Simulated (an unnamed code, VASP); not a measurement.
## One calculation of TiC, two programs

```
CELL_PARAMETERS angstrom
0.00000 2.13039 2.13039
2.13039 0.00000 2.13039
2.13039 2.13039 0.00000
ATOMIC_POSITIONS crystal
Ti 0.00000 0.00000 0.00000
C 0.50000 0.50000 0.50000
```

Alike in both runs: task relaxation of cell and atoms; functional LDA; k mesh 14 × 14 × 14; occupations fermi-dirac, width 0.15 eV; no spin polarisation.

|  | VASP | unnamed code |
| --- | --- | --- |
| version | VASP 6.6.1 | unnamed code |
| potentials or method | VASP PAW LDA potentials, release 64 (Ti_sv, C), cutoff 600 eV | scalar-relativistic, plane waves, PAW |
| valence electrons in the cell | 16 | 16 |

The unnamed code gave:

* gap on the k mesh at the Fermi level, each at its own relaxed structure (eV): none
* relaxed volume (Å³/atom): 9.67
* relaxed cell length with the largest relative difference (Å): 3.013

Task: Estimate VASP's values.

Result: gap on the k mesh at the Fermi level, each at its own relaxed structure (eV): none; relaxed volume (Å³/atom): 9.69; relaxed cell length with the largest relative difference (Å): 3.015.

LDA's correlation is that of Perdew and Zunger in VASP and of Perdew and Wang (1992) in the unnamed code. A gap of «none» marks a metal or a gap that the smearing closes.

Run times:

- unnamed code: 2 s of wall time on 4 threads of an Arm Neoverse V2, started by `dft run input.yaml --threads 4 --pin off --max-ram 10240MiB --backend cpu --events-out ev --progress --plain --runs-dir out`.

Each run was timed once on a shared host, so it is rough. The unnamed code's time covers its whole relaxation, of 4 steps. The unnamed code was a development build. These times show the scale of the cost.
